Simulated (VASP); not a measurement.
# Fe (P-1) in VASP: further runs

Runs on Fe. Level: PBE. Tasks: single point.

Program: VASP 6.6.1. These are calculated values, not measurements. Logs are shortened: lines on timing, memory, paths and dates and some standing lists are left out, and cuts for length are marked.

**1. The cell of the first run**

The typed cell holds 2 atoms: a = 2.731 Å, b = 2.781 Å, c = 2.858 Å, α = 88.68°, β = 88.05°, γ = 93.85°.

**2. Single point, PBE, collinear spin, ferromagnetic start**

Contents of INCAR:

```
ALGO = Normal ; EDIFF = 1E-6
ENCUT = 600 ; GGA = PE
GGA_COMPAT = False ; ISIF = 2
ISMEAR = -1 ; ISPIN = 2
LASPH = True ; LCHARG = True
LELF = True ; LMAXMIX = 4
LORBIT = 11 ; LREAL = False
LVHAR = True ; LWAVE = False
MAGMOM = 4 4 ; NBANDS = 19
NELM = 200 ; PREC = Accurate
SIGMA = 0.15
```

Contents of KPOINTS:

```
k-points
0
Gamma
  3 3 3
```

Contents of POSCAR:

```
Fe
1.0
    2.7287460000     -0.0928720000      0.0480120000
   -0.0928720000      2.7788370000      0.0331530000
    0.0480120000      0.0331530000      2.8574760000
Fe
2
Direct
    0.0835850000      0.3200270000      0.4828480000
    0.5378650000      0.7312640000      0.8994630000
```

Potentials or basis: VASP PAW PBE potentials, release 64 (Fe).

On the command line:

```sh
$ cat potpaw_PBE.64/Fe/POTCAR > POTCAR
$ mpirun -np 1 vasp_std > vasp.out
```

OUTCAR:

```text
EDIFF = 1E-6
   ENCUT = 600
   GGA = PE
   ISIF = 2
   ISMEAR = -1
   ISPIN = 2
   LASPH = True
   LORBIT = 11
   LREAL = False
   NELM = 200
   PREC = Accurate

 ion  position               nearest neighbor table
   1  0.084  0.320  0.483-   2 2.06   2 2.26   2 2.28   2 2.40   2 2.43   2 2.57   2 2.69   2 2.77

   2  0.538  0.731  0.899-   1 2.06   1 2.26   1 2.28   1 2.40   1 2.43   1 2.57   1 2.69   1 2.77

  LATTYP: Found a triclinic cell.
 ALAT       =     4.0194292963
 B/A-ratio  =     0.6793870178
 C/A-ratio  =     1.5956745261
 COS(alpha) =     0.0011616233
 COS(beta)  =     0.6415929833
 COS(gamma) =     0.7035420402

  Lattice vectors:

 A1 = (   2.7767580000,  -0.0597190000,   2.9054880000)
 A2 = (   2.7287460000,  -0.0928720000,   0.0480120000)
 A3 = (   0.0031520000,   2.8451430000,   5.7481050000)

Analysis of symmetry for initial positions (statically):
=====================================================================
 Subroutine PRICEL returns:
 Original cell was already a primitive cell.

 Routine SETGRP: Setting up the symmetry group for a
 triclinic supercell.

 Subroutine GETGRP returns: Found  2 space group operations
 (whereof  1 operations were pure point group operations)
 out of a pool of  2 trial point group operations.

The static configuration has the point symmetry C_1 .
 The point group associated with its full space group is S_2 .

Analysis of symmetry for dynamics (positions and initial velocities):
=====================================================================
 Subroutine PRICEL returns:
 Original cell was already a primitive cell.

 Routine SETGRP: Setting up the symmetry group for a
 triclinic supercell.

 Subroutine GETGRP returns: Found  2 space group operations
 (whereof  1 operations were pure point group operations)
 out of a pool of  2 trial point group operations.

The dynamic configuration has the point symmetry C_1 .
 The point group associated with its full space group is S_2 .

Analysis of structural, dynamic, and magnetic symmetry:
=====================================================================
 Subroutine PRICEL returns:
 Original cell was already a primitive cell.

 Routine SETGRP: Setting up the symmetry group for a
 triclinic supercell.

 Subroutine GETGRP returns: Found  2 space group operations
 (whereof  1 operations were pure point group operations)
 out of a pool of  2 trial point group operations.

The overall configuration has the point symmetry C_1 .
 The point group associated with its full space group is S_2 .

 Subroutine INISYM returns: Found  2 space group operations
 (whereof  1 operations are pure point group operations),
 and found     1 'primitive' translations

----------------------------------------------------------------------------------------

                                     Primitive cell

  volume of cell :      21.6332

  direct lattice vectors                    reciprocal lattice vectors
     2.728746000 -0.092872000  0.048012000     0.366999734  0.012340839 -0.006309599
    -0.092872000  2.778837000  0.033153000     0.012340839  0.360327573 -0.004387945
     0.048012000  0.033153000  2.857476000    -0.006309599 -0.004387945  0.350116120

  length of vectors
     2.730748083  2.780586162  2.858071616     0.367261367  0.360565542  0.350200461

  position of ions in fractional coordinates (direct lattice)
     0.083585000  0.320027000  0.482848000
     0.537865000  0.731264000  0.899463000

  ion indices of the primitive-cell ions
   primitive index   ion index
                 1           1
                 2           2

----------------------------------------------------------------------------------------

 KPOINTS: k-points

Automatic generation of k-mesh.
 Grid dimensions read from file:
 generate k-points for:    3    3    3

 Generating k-lattice:

  Cartesian coordinates                     Fractional coordinates (reciprocal lattice)
     0.122333245  0.004113613 -0.002103200     0.333333333 -0.000000000  0.000000000
     0.004113613  0.120109191 -0.001462648     0.000000000  0.333333333  0.000000000
    -0.002103200 -0.001462648  0.116705373     0.000000000 -0.000000000  0.333333333

  Length of vectors
     0.122420456  0.120188514  0.116733487

  Shift w.r.t. Gamma in fractional coordinates (k-lattice)
     0.000000000  0.000000000  0.000000000

 Subroutine IBZKPT returns following result:
 ===========================================

 Found     14 irreducible k-points:

 Following reciprocal coordinates:
            Coordinates               Weight
  0.000000  0.000000  0.000000      1.000000
  0.333333  0.000000 -0.000000      2.000000
  0.000000  0.333333 -0.000000      2.000000
  0.333333  0.333333  0.000000      2.000000
 -0.333333  0.333333 -0.000000      2.000000
 -0.000000 -0.000000  0.333333      2.000000
  0.333333  0.000000  0.333333      2.000000
 -0.333333 -0.000000  0.333333      2.000000
  0.000000  0.333333  0.333333      2.000000
  0.333333  0.333333  0.333333      2.000000
 -0.333333  0.333333  0.333333      2.000000
 -0.000000 -0.333333  0.333333      2.000000
  0.333333 -0.333333  0.333333      2.000000
 -0.333333 -0.333333  0.333333      2.000000
   k-points           NKPTS =     14   k-points in BZ     NKDIM =     14   number of bands    NBANDS=     19
   number of dos      NEDOS =    301   number of ions     NIONS =      2
   total plane-waves  NPLWV =  13824
   dimension x,y,z NGX =    24 NGY =   24 NGZ =   24
   dimension x,y,z NGXF=    48 NGYF=   48 NGZF=   48
   ions per type =               2
   NGX,Y,Z   is equivalent  to a cutoff of  14.61, 14.35, 13.96 a.u.
   NGXF,Y,Z  is equivalent  to a cutoff of  29.22, 28.70, 27.92 a.u.
 SYSTEM =  unknown system
   PREC   = accura    normal or accurate (medium, high low for compatibility)
   ISTART =      0    job   : 0-new  1-cont  2-samecut
   ICHARG =      2    charge: 1-file 2-atom 10-const
   ISPIN  =      2    spin polarized calculation?
   LNONCOLLINEAR =      F non collinear calculations
   LSORBIT =      F    spin-orbit coupling
   LASPH  =      T    aspherical Exc in radial PAW
   ENCUT  =  600.0 eV  44.10 Ry    6.64 a.u.   5.45  5.55  5.71*2*pi/ulx,y,z
   NELM   =    200;   NELMIN=  2; NELMDL= -5     # of ELM steps
   EDIFF  = 0.1E-05   stopping-criterion for ELM
   LREAL  =      F    real-space projection
   EDIFFG = 0.1E-04   stopping-criterion for IOM
   NSW    =      0    number of steps for IOM
   IBRION =     -1    ionic relax: 0-MD 1-quasi-New 2-CG
   NFREE  =      0    steps in history (QN), initial steepest desc. (CG)
   ISIF   =      2    stress and relaxation
   ISYM   =      2    0-nonsym 1-usesym 2-fastsym
   POTIM  = 0.5000    time-step for ionic-motion
   TEBEG  =    0.0;   TEEND  =   0.0 temperature during run
   PSTRESS=    0.0 pullay stress
   NELECT =      16.0000    total number of electrons
   NUPDOWN=      -1.0000    fix difference up-down
   EMIN   =  10.00;   EMAX   =-10.00  energy-range for DOS
   EFERMI =   0.00;   METHOD = LEGACY
   ISMEAR =    -1;   SIGMA  =   0.15  broadening in eV -4-tet -1-fermi 0-gaus
   EFERMI_NEDOS =   21; number of points for ismear=-14 and -15
   IALGO  =     38    algorithm
   IMIX   =      4    mixing-type and parameters
     AMIX     =   0.40;   BMIX     =  1.00
     AMIX_MAG =   1.60;   BMIX_MAG =  1.00
  volume/ion in A,a.u.               =      10.82        72.99
  Fermi-wavevector in a.u.,A,eV,Ry     =   1.480499  2.797738 29.822316  2.191878
  Thomas-Fermi vector in A             =   2.594526
   LORBIT       =     11    0 simple, 1 ext, 2 COOP (PROOUT), +10 PAW based schemes
   GGA     = PE    functional components
   LHFCALC =     F    Hartree Fock is set to
   AEXX    =    0.0000 exact exchange contribution
   IVDW    =     0    specifies the selected vdW correction
   LEPSILON=     F    determine dielectric tensor
   LRPA    =     F    only Hartree local field effects (RPA)
 spin polarized calculation
  energy-cutoff  :      600.00
  volume of cell :       21.63
 maximum number of plane-waves:       730
 NGX is ok and might be reduce to    24
   NGX = 11   NGY = 11   NGZ = 11

 number of electron      15.9999998 magnetization       3.5017639

 Free energy of the ion-electron system (eV)
  ---------------------------------------------------
  ext. energy  EPLUGINS =         0.00000000
  ---------------------------------------------------
  free energy    TOTEN  =       -16.08528539 eV

  energy without entropy =      -15.91756012  energy(sigma->0) =      -16.00142275

 E-fermi :   6.4138     XC(G=0): -13.3611

 val. band max:        6.3608398402   @ k =  -0.3333  -0.0000   0.3333
 cond. band min:       6.4203840633   @ k =  -0.3333   0.3333  -0.0000
 fundamental gap:      0.0595442231
 Fermi energy:         6.4138022427

 spin component 1

 k-point     1 :       0.0000    0.0000    0.0000
  band No.  band energies     occupation
      1      -2.3130      1.00000
      2       1.0967      1.00000
      3       1.2940      1.00000
      4       3.4843      1.00000
      5       4.0447      1.00000
      6       4.5072      1.00000
[... 11 lines left out ...]
     18      31.4516      0.00000
     19      31.9789      0.00000
[... 268 lines left out ...]
      2       2.6959      1.00000
      3       2.7824      1.00000
      4       2.9048      1.00000
      5       3.1584      1.00000
      6       3.4580      1.00000
[... 11 lines left out ...]
     18      28.4368      0.00000
     19      36.2767      0.00000
 Fermi energy:         6.4138022427

 spin component 2

 k-point     1 :       0.0000    0.0000    0.0000
  band No.  band energies     occupation
      1      -2.1145      1.00000
      2       2.6636      1.00000
      3       2.8547      1.00000
      4       4.7130      0.99999
      5       5.4567      0.99831
      6       6.1511      0.85216
[... 11 lines left out ...]
     18      31.3690      0.00000
     19      31.9166      0.00000
[... 269 lines left out ...]
      3       4.0980      1.00000
      4       4.1977      1.00000
      5       4.2680      1.00000
      6       4.5615      1.00000
[... 11 lines left out ...]
     18      28.9027      0.00000
     19      36.4262      0.00000

------------------------ aborting loop because EDIFF is reached ----------------------------------------

  FORCE on cell =-STRESS in cart. coord.  units (eV):
  Direction    XX          YY          ZZ          XY          YZ          ZX
  --------------------------------------------------------------------------------------
  -------------------------------------------------------------------------------------
  Total        3.0232714      2.1340717      1.9408960      1.9667846      0.6355784      0.1413191
  in kB      223.9071312    158.0519229    143.7450990    145.6624438     47.0717062     10.4662647
  external PRESSURE =     175.2347177 kB  Pullay stress =       0.0000000 kB

 VOLUME and BASIS-vectors are now :
 -----------------------------------------------------------------------------
  energy-cutoff  :      600.00
  volume of cell :       21.63
      direct lattice vectors                 reciprocal lattice vectors
     2.728746000 -0.092872000  0.048012000     0.366999734  0.012340839 -0.006309599
    -0.092872000  2.778837000  0.033153000     0.012340839  0.360327573 -0.004387945
     0.048012000  0.033153000  2.857476000    -0.006309599 -0.004387945  0.350116120

 POSITION                                       TOTAL-FORCE (eV/Angst)
 -----------------------------------------------------------------------------------
      0.22154      0.89755      1.39435        -1.549541     -2.200203     -1.993206
      1.44297      2.01193      2.62026         1.549541      2.200203      1.993206
 -----------------------------------------------------------------------------------
    total drift:                               -0.000005     -0.000015      0.000042

  FREE ENERGIE OF THE ION-ELECTRON SYSTEM (eV)
  ---------------------------------------------------
  free  energy   TOTEN  =       -16.0852853860 eV

  energy  without entropy=      -15.9175601198  energy(sigma->0) =      -16.00142275

 total charge

# of ion       s       p       d       tot
------------------------------------------
    1        0.541   0.597   6.352   7.490
    2        0.541   0.597   6.352   7.490
--------------------------------------------------
tot          1.082   1.193  12.704  14.979

 magnetization (x)

# of ion       s       p       d       tot
------------------------------------------
    1       -0.005  -0.031   1.762   1.726
    2       -0.005  -0.031   1.762   1.726
--------------------------------------------------
tot         -0.010  -0.063   3.525   3.452
```

Run time: 32 s. Hardware: 1 thread of Intel Xeon 8259CL, shared host; peak memory 0.14 GiB.

Results:

- Free energy: -16.0853 eV
- Pressure: 17.5 GPa
- Largest force: 3.349 eV/Å
- Net moment: 3.50 μB per cell
- Site moments: Fe +1.73 μB
- Valence electrons inside the program's atomic spheres: Fe 7.49

Forces on the atoms (eV/Å):
```
Fe  -1.550 -2.200 -1.993
Fe   1.550  2.200  1.993
```

Stress tensor (GPa, compression positive):
```
22.39 14.57  1.05
14.57 15.81  4.71
 1.05  4.71 14.37
```

Levels at points of the mesh, in eV from the Fermi level:
Spin up:
```
           k point  band 7  band 8  band 9  band 10  band 11  band 12  band 13  band 14
(0.00, 0.00, 0.00)   -1.29   -1.04   -0.41     0.18     0.76     9.93    11.10    11.46
```
Spin down:
| k point | band 4 | band 5 | band 6 | band 7 | band 8 | band 9 |
| --- | --- | --- | --- | --- | --- | --- |
| (0.00, 0.00, 0.00) | -1.70 | -0.96 | -0.26 | 0.91 | 1.23 | 1.36 |

Caveat: the k points lie up to 0.77 Å⁻¹ apart; forces of over 1 eV/Å act on the atoms, so gaps and moduli don't describe the material at rest.

**3. Single point, PBE, collinear spin, ferromagnetic start**

Contents of INCAR:

```
SYSTEM = Fe
PREC = Accurate
ENCUT = 600
EDIFF = 1E-6
ISMEAR = -1
SIGMA = 0.15
LREAL = .FALSE.
LASPH = .TRUE.
NELM = 200
ALGO = Normal
ISIF = 2
LWAVE = .FALSE.
LCHARG = .TRUE.
ISPIN = 2
MAGMOM = 4 4
LORBIT = 11
LMAXMIX = 4
GGA = PE
LELF = .TRUE.
LVHAR = .TRUE.
NBANDS = 19
GGA_COMPAT = .FALSE.
```

Contents of KPOINTS:

```
regular mesh
0
G
  3 3 3
  0 0 0
```

POSCAR is that of step 2.

Potentials or basis: VASP PAW PBE potentials, release 64 (Fe).

On the command line:

```sh
$ cat potpaw_PBE.64/Fe/POTCAR > POTCAR
$ mpirun -np 1 vasp_std > vasp.out
```

Wall time 35 s (1 thread of Intel Xeon 8259CL, shared host); peak memory 0.15 GiB.

The run converged. Its results:

```
Free energy                                           : -16.0853 eV
Pressure                                              : 17.5 GPa
Largest force                                         : 3.349 eV/Å
Net moment                                            : 3.50 μB per cell
Site moments                                          : Fe +1.73 μB
Valence electrons inside the program's atomic spheres : Fe 7.49
```

Forces on the atoms (eV/Å):
```
Fe  -1.550 -2.200 -1.993
Fe   1.550  2.200  1.993
```

Stress tensor (GPa, compression positive):
```
22.39 14.57  1.05
14.57 15.81  4.71
 1.05  4.71 14.37
```

Levels at points of the mesh, in eV from the Fermi level:
Spin up:
```tsv
k point	band 8	band 9	band 10	band 11	band 12	band 13
(0.00, 0.00, 0.00)	-1.04	-0.41	0.18	0.76	9.93	11.10
```
Spin down:
| k point | band 3 | band 4 | band 5 | band 6 | band 7 | band 8 | band 9 | band 10 |
| --- | --- | --- | --- | --- | --- | --- | --- | --- |
| (0.00, 0.00, 0.00) | -3.56 | -1.70 | -0.96 | -0.26 | 0.91 | 1.23 | 1.36 | 1.76 |

Caveat: the k points lie up to 0.77 Å⁻¹ apart; forces of over 1 eV/Å act on the atoms, so gaps and moduli don't describe the material at rest.
